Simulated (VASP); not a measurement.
# La2O3 in VASP: notebook

Runs on La2O3. Level: PBE. Tasks: single point.

Everything below comes from runs of VASP 6.6.1. Logs are shortened: lines on timing, memory, paths and dates and some standing lists are left out, and cuts for length are marked.

## Step 1: The cell of the first run

The typed cell holds 5 atoms: a = 3.874 Å, b = 3.858 Å, c = 6.236 Å, α = 89.43°, β = 89.84°, γ = 119.65°.

## Step 2: Single point, PBE

Input file INCAR:

```
SYSTEM = La2O3
PREC = Accurate
ENCUT = 600
EDIFF = 1E-6
ISMEAR = 0
SIGMA = 0.1
LREAL = .False.
LASPH = .True.
NELM = 200
ALGO = Normal
ISIF = 2
LWAVE = .False.
LCHARG = .False.
GGA = PE
NBANDS = 28
GGA_COMPAT = .False.
LMAXMIX = 6
```

Input file KPOINTS:

```
regular mesh
0
Gamma
  6 6 4
  0 0 0
```

Input file POSCAR:

```
La2O3
1.0
    3.8736541860      0.0217993202      0.0048694832
   -1.9274840559      3.3412886006      0.0537576097
    0.0094329162     -0.0236618134      6.2359694710
La O
2 3
Direct
    0.6883649193      0.3251209382      0.7540865099
    0.3326011293      0.6527614857      0.2462559574
    0.6511891085      0.3024053891      0.3640995242
    0.3369876743      0.6556431546      0.6442065901
    0.0054096953     -0.0046065446     -0.0023830261
```

Potentials or basis: VASP PAW PBE potentials, release 64 (La, O).

Command:

```bash
> cat potpaw_PBE.64/La/POTCAR potpaw_PBE.64/O/POTCAR > POTCAR
> mpirun -np 1 vasp_std > vasp.out
```

OUTCAR:

```text
SYSTEM = La2O3
   PREC = Accurate
   ENCUT = 600
   EDIFF = 1E-6
   ISMEAR = 0
   LREAL = .False.
   LASPH = .True.
   NELM = 200
   ISIF = 2
   GGA = PE

 ion  position               nearest neighbor table
   1  0.688  0.325  0.754-   4 2.28   4 2.36   4 2.38   3 2.44   5 2.64   5 2.73   5 2.74
   2  0.333  0.653  0.246-   3 2.31   3 2.35   3 2.40   4 2.48   5 2.71   5 2.72   5 2.73
   3  0.651  0.302  0.364-   2 2.31   2 2.35   2 2.40   1 2.44
   4  0.337  0.656  0.644-   1 2.28   1 2.36   1 2.38   2 2.48
   5  0.005  0.995  0.998-   1 2.64   2 2.71   2 2.72   1 2.73   2 2.73   1 2.74

  LATTYP: Found a triclinic cell.
 ALAT       =     3.8860488513
 B/A-ratio  =     0.9968270429
 C/A-ratio  =     1.6047203047
 COS(alpha) =     0.0027483178
 COS(beta)  =     0.0125602270
 COS(gamma) =     0.5056903037

  Lattice vectors:

 A1 = (  -1.9461701301,  -3.3630879208,  -0.0586270929)
 A2 = (  -3.8736541860,  -0.0217993202,  -0.0048694832)
 A3 = (  -0.0094329162,   0.0236618134,  -6.2359694710)

Analysis of symmetry for initial positions (statically):
=====================================================================
 Subroutine PRICEL returns:
 Original cell was already a primitive cell.

 Routine SETGRP: Setting up the symmetry group for a
 triclinic supercell.

 Subroutine GETGRP returns: Found  1 space group operations
 (whereof  1 operations were pure point group operations)
 out of a pool of  2 trial point group operations.

The static configuration has the point symmetry C_1 .

Analysis of symmetry for dynamics (positions and initial velocities):
=====================================================================
 Subroutine PRICEL returns:
 Original cell was already a primitive cell.

 Routine SETGRP: Setting up the symmetry group for a
 triclinic supercell.

 Subroutine GETGRP returns: Found  1 space group operations
 (whereof  1 operations were pure point group operations)
 out of a pool of  2 trial point group operations.

The dynamic configuration has the point symmetry C_1 .

 Subroutine INISYM returns: Found  1 space group operations
 (whereof  1 operations are pure point group operations),
 and found     1 'primitive' translations

----------------------------------------------------------------------------------------

                                     Primitive cell

  volume of cell :      80.9792

  direct lattice vectors                    reciprocal lattice vectors
     3.873654186  0.021799320  0.004869483     0.257318619  0.148436200  0.000173991
    -1.927484056  3.341288601  0.053757610    -0.001680125  0.298298268  0.001134407
     0.009432916 -0.023661813  6.235969471    -0.000186449 -0.002687410  0.160350075

  length of vectors
     3.873718585  3.857757662  6.236021496     0.297062632  0.298305157  0.160372701

  position of ions in fractional coordinates (direct lattice)
     0.688364919  0.325120938  0.754086510
     0.332601129  0.652761486  0.246255957
     0.651189108  0.302405389  0.364099524
     0.336987674  0.655643155  0.644206590
     0.005409695  0.995393455  0.997616974

  ion indices of the primitive-cell ions
   primitive index   ion index
                 1           1
                 2           2
                 3           3
                 4           4
                 5           5

----------------------------------------------------------------------------------------

 KPOINTS: regular mesh

Automatic generation of k-mesh.
 Grid dimensions read from file:
 generate k-points for:    6    6    4

 Generating k-lattice:

  Cartesian coordinates                     Fractional coordinates (reciprocal lattice)
     0.042886436  0.024739367  0.000028999     0.166666667  0.000000000 -0.000000000
    -0.000280021  0.049716378  0.000189068    -0.000000000  0.166666667  0.000000000
    -0.000046612 -0.000671853  0.040087519    -0.000000000  0.000000000  0.250000000

  Length of vectors
     0.049510439  0.049717526  0.040093175

  Shift w.r.t. Gamma in fractional coordinates (k-lattice)
     0.000000000  0.000000000  0.000000000

 Subroutine IBZKPT returns following result:
 ===========================================

 Found     76 irreducible k-points:

 Following reciprocal coordinates:
            Coordinates               Weight
  0.000000  0.000000  0.000000      1.000000
  0.166667  0.000000  0.000000      2.000000
  0.333333 -0.000000  0.000000      2.000000
  0.500000 -0.000000  0.000000      1.000000
 -0.000000  0.166667  0.000000      2.000000
  0.166667  0.166667 -0.000000      2.000000
[... 16 lines left out ...]
  0.333333 -0.000000  0.250000      2.000000
  0.500000 -0.000000  0.250000      2.000000
 [... further k-points ...]
   k-points           NKPTS =     76   k-points in BZ     NKDIM =     76   number of bands    NBANDS=     28
   number of dos      NEDOS =    301   number of ions     NIONS =      5
   total plane-waves  NPLWV =  51200
   dimension x,y,z NGX =    32 NGY =   32 NGZ =   50
   dimension x,y,z NGXF=    64 NGYF=   64 NGZF=  100
   ions per type =               2   3
   NGX,Y,Z   is equivalent  to a cutoff of  13.73, 13.79, 13.33 a.u.
   NGXF,Y,Z  is equivalent  to a cutoff of  27.47, 27.58, 26.66 a.u.
 SYSTEM =  La2O3
   PREC   = accura    normal or accurate (medium, high low for compatibility)
   ISTART =      0    job   : 0-new  1-cont  2-samecut
   ICHARG =      2    charge: 1-file 2-atom 10-const
   ISPIN  =      1    spin polarized calculation?
   LNONCOLLINEAR =      F non collinear calculations
   LSORBIT =      F    spin-orbit coupling
   LASPH  =      T    aspherical Exc in radial PAW
   ENCUT  =  600.0 eV  44.10 Ry    6.64 a.u.   7.74  7.70 12.45*2*pi/ulx,y,z
   NELM   =    200;   NELMIN=  2; NELMDL= -5     # of ELM steps
   EDIFF  = 0.1E-05   stopping-criterion for ELM
   LREAL  =      F    real-space projection
   EDIFFG = 0.1E-04   stopping-criterion for IOM
   NSW    =      0    number of steps for IOM
   IBRION =     -1    ionic relax: 0-MD 1-quasi-New 2-CG
   NFREE  =      0    steps in history (QN), initial steepest desc. (CG)
   ISIF   =      2    stress and relaxation
   ISYM   =      2    0-nonsym 1-usesym 2-fastsym
   POTIM  = 0.5000    time-step for ionic-motion
   TEBEG  =    0.0;   TEEND  =   0.0 temperature during run
   PSTRESS=    0.0 pullay stress
   NELECT =      40.0000    total number of electrons
   NUPDOWN=      -1.0000    fix difference up-down
   EMIN   =  10.00;   EMAX   =-10.00  energy-range for DOS
   EFERMI =   0.00;   METHOD = LEGACY
   ISMEAR =     0;   SIGMA  =   0.10  broadening in eV -4-tet -1-fermi 0-gaus
   EFERMI_NEDOS =   21; number of points for ismear=-14 and -15
   IALGO  =     38    algorithm
   IMIX   =      4    mixing-type and parameters
     AMIX     =   0.40;   BMIX     =  1.00
     AMIX_MAG =   1.60;   BMIX_MAG =  1.00
  volume/ion in A,a.u.               =      16.20       109.29
  Fermi-wavevector in a.u.,A,eV,Ry     =   1.294108  2.445509 22.785876  1.674715
  Thomas-Fermi vector in A             =   2.425711
   LORBIT       =      0    0 simple, 1 ext, 2 COOP (PROOUT), +10 PAW based schemes
   GGA     = PE    functional components
   LHFCALC =     F    Hartree Fock is set to
   AEXX    =    0.0000 exact exchange contribution
   IVDW    =     0    specifies the selected vdW correction
   LEPSILON=     F    determine dielectric tensor
   LRPA    =     F    only Hartree local field effects (RPA)
 non-spin polarized calculation
 Gauss-broadening in eV      SIGMA  =   0.10
  energy-cutoff  :      600.00
  volume of cell :       80.98
 maximum number of plane-waves:      2725
   NGX = 15   NGY = 15   NGZ = 25

 number of electron      40.0000006 magnetization

 Free energy of the ion-electron system (eV)
  ---------------------------------------------------
  ext. energy  EPLUGINS =         0.00000000
  ---------------------------------------------------
  free energy    TOTEN  =       -41.74083653 eV

  energy without entropy =      -41.74083653  energy(sigma->0) =      -41.74083653

 E-fermi :   6.6022     XC(G=0): -10.5170

 val. band max:        6.0942421798   @ k =   0.3333   0.3333   0.0000
 cond. band min:       9.8491718060   @ k =  -0.0000   0.5000   0.0000
 fundamental gap:      3.7549296262
 Fermi energy:         6.6022442968

 k-point     1 :       0.0000    0.0000    0.0000
  band No.  band energies     occupation
      1     -23.7301      2.00000
      2     -23.4277      2.00000
      3     -10.9591      2.00000
      4      -9.5772      2.00000
      5      -9.2404      2.00000
      6      -7.1654      2.00000
[... 20 lines left out ...]
     27      11.5249      0.00000
     28      11.6991      0.00000

 k-point     2 :       0.1667    0.0000    0.0000
  band No.  band energies     occupation
      1     -23.6839      2.00000
      2     -23.3995      2.00000
      3     -10.9596      2.00000
      4     -10.0628      2.00000
      5      -9.5516      2.00000
      6      -7.2500      2.00000
[... 20 lines left out ...]
     27      11.6150      0.00000
     28      11.6835      0.00000

 k-point     3 :       0.3333   -0.0000    0.0000
  band No.  band energies     occupation
      1     -23.5868      2.00000
      2     -23.3442      2.00000
      3     -11.1493      2.00000
      4     -10.8282      2.00000
      5      -9.6092      2.00000
      6      -7.4311      2.00000
[... 20 lines left out ...]
     27      11.5737      0.00000
     28      11.6500      0.00000

 k-point     4 :       0.5000   -0.0000    0.0000
  band No.  band energies     occupation
      1     -23.5353      2.00000
      2     -23.3176      2.00000
      3     -11.3025      2.00000
      4     -11.1613      2.00000
      5      -9.4125      2.00000
      6      -7.7671      2.00000
[... 578 lines left out ...]
     27      11.5745      0.00000
     28      11.6527      0.00000

 k-point    23 :       0.3333   -0.0000    0.2500
  band No.  band energies     occupation
      1     -23.5782      2.00000
      2     -23.3531      2.00000
      3     -11.2169      2.00000
      4     -10.7749      2.00000
      5      -9.6252      2.00000
      6      -7.3980      2.00000
[... 20 lines left out ...]
     27      11.5844      0.00000
     28      11.6149      0.00000

 k-point    24 :       0.5000   -0.0000    0.2500
  band No.  band energies     occupation
      1     -23.5331      2.00000
      2     -23.3195      2.00000
      3     -11.4221      2.00000
      4     -11.1074      2.00000
      5      -9.3363      2.00000
      6      -7.5731      2.00000
[... 20 lines left out ...]
     27      11.4891      0.00000
     28      11.6025      0.00000

 [... further k-points ...]

------------------------ aborting loop because EDIFF is reached ----------------------------------------

  FORCE on cell =-STRESS in cart. coord.  units (eV):
  Direction    XX          YY          ZZ          XY          YZ          ZX
  --------------------------------------------------------------------------------------
  -------------------------------------------------------------------------------------
  Total        1.9570410      2.7097436      0.8303045     -0.0270475     -0.4528758     -0.4282010
  in kB       38.7201693     53.6124324     16.4276226     -0.5351355     -8.9601741     -8.4719818
  external PRESSURE =      36.2534081 kB  Pullay stress =       0.0000000 kB

 VOLUME and BASIS-vectors are now :
 -----------------------------------------------------------------------------
  energy-cutoff  :      600.00
  volume of cell :       80.98
      direct lattice vectors                 reciprocal lattice vectors
     3.873654186  0.021799320  0.004869483     0.257318619  0.148436200  0.000173991
    -1.927484056  3.341288601  0.053757610    -0.001680125  0.298298268  0.001134407
     0.009432916 -0.023661813  6.235969471    -0.000186449 -0.002687410  0.160350075

 POSITION                                       TOTAL-FORCE (eV/Angst)
 -----------------------------------------------------------------------------------
      2.04694      1.08349      4.72329        -0.422824     -0.178859     -0.042612
      0.03252      2.18249      1.57236        -0.065958     -0.182214      0.245898
      1.94303      1.01600      2.28994         0.279337      0.490688     -0.448598
      0.04771      2.18280      4.05414         0.221293      0.006551     -0.011906
     -1.88824      3.30241      6.27465        -0.011847     -0.136166      0.257218
 -----------------------------------------------------------------------------------
    total drift:                               -0.000011      0.000043     -0.000189

  FREE ENERGIE OF THE ION-ELECTRON SYSTEM (eV)
  ---------------------------------------------------
  free  energy   TOTEN  =       -41.7408365280 eV

  energy  without entropy=      -41.7408365280  energy(sigma->0) =      -41.74083653
```

Run time: 6.3 min. Hardware: 1 thread of Oxide Virtual Turin-like, shared host; peak memory 0.32 GiB.

What came out:

- Free energy: -41.7408 eV
- Pressure: 3.6 GPa
- Largest force: 0.721 eV/Å
- Band gap on the k mesh: 3.75 eV (least direct gap 3.97 eV)

Forces in eV/Å, atoms in the order of the input:
```
La  -0.423 -0.179 -0.043
La  -0.066 -0.182  0.246
O    0.279  0.491 -0.449
O    0.221  0.007 -0.012
O   -0.012 -0.136  0.257
```

Caveat: the cell stands under pressure; spin-orbit coupling is left out, which moves the levels of the heavy elements.

## Step 3: Single point, PBE

This run uses another cell than the first one, of 16.64 Å³/atom.

Input file INCAR:

```
PREC     = Accurate       # precision mode
ENCUT    = 600            # plane-wave cutoff, eV
EDIFF    = 1E-6           # SCF threshold, eV
ISMEAR   = 0              # smearing method
SIGMA    = 0.02           # smearing width, eV
LREAL    = False          # projectors in reciprocal space
LASPH    = True           # aspherical terms in the spheres
NELM     = 200            # most SCF steps
ALGO     = Normal         # electronic algorithm
ISIF     = 2              # what is computed and relaxed
LWAVE    = False          # write WAVECAR
LCHARG   = True           # write CHGCAR
GGA      = PE             # functional
LELF     = True           # ELF
LVHAR    = True         
NBANDS   = 28             # bands
GGA_COMPAT= False        
LMAXMIX  = 6              # l up to which the mixer works
```

Input file KPOINTS:

```
regular mesh
0
Gamma
  8 8 4
```

Input file POSCAR:

```
La2O3
1.0
    3.9401169835      0.0058609991     -0.0008064604
   -1.9747422549      3.4094575245      0.0353256673
    0.0008356353     -0.0628664792      6.1880352058
La O
2 3
Direct
    0.6695989707      0.3195560620      0.7538698228
    0.3362233227      0.6529743788      0.2486371953
    0.6695796214      0.3195936261      0.3559632522
    0.3362417027      0.6529363995      0.6465424720
    0.0029089091     -0.0137360434      0.0012528132
```

Potentials or basis: VASP PAW PBE potentials, release 64 (La, O).

Command:

```bash
> cat potpaw_PBE.64/La/POTCAR potpaw_PBE.64/O/POTCAR > POTCAR
> mpirun -np 1 vasp_std > vasp.out
```

Wall time 11 min (1 thread of Oxide Virtual Turin-like, shared host); peak memory 0.45 GiB.

The run converged. Its results:

```
Free energy            : -41.8328 eV
Pressure               : -0.4 GPa
Largest force          : 0.014 eV/Å
Band gap on the k mesh : 3.85 eV (least direct gap 4.07 eV)
```

Forces in eV/Å, atoms in the order of the input:
```
La   0.000  0.000 -0.014
La   0.000  0.000  0.014
O    0.000  0.000 -0.005
O    0.000  0.000  0.005
O    0.000  0.000  0.000
```

Levels at points of the mesh, in eV from the valence-band top:
```tsv
k point	band 17	band 18	band 19	band 20	band 21	band 22	band 23	band 24
(0.00, 0.00, 0.00)	-1.61	-0.34	-0.34	-0.08	4.26	4.62	4.62	5.07
(0.50, 0.00, 0.00)	-0.71	-0.64	-0.40	-0.28	3.85	4.68	5.11	5.16
(0.00, 0.50, 0.00)	-0.71	-0.64	-0.40	-0.28	3.85	4.68	5.11	5.16
(0.50, 0.50, 0.00)	-0.71	-0.64	-0.40	-0.28	3.85	4.68	5.10	5.16
(0.00, 0.00, 0.50)	-0.96	-0.74	-0.26	-0.26	4.65	4.73	4.73	4.88
(0.50, 0.00, 0.50)	-0.94	-0.67	-0.35	0.00	4.37	4.59	5.01	5.14
(0.00, 0.50, 0.50)	-0.94	-0.67	-0.35	0.00	4.37	4.59	5.01	5.14
(0.50, 0.50, 0.50)	-0.94	-0.67	-0.35	0.00	4.37	4.59	5.01	5.14
```

Caveat: spin-orbit coupling is left out, which moves the levels of the heavy elements. A k mesh can miss the band edges.
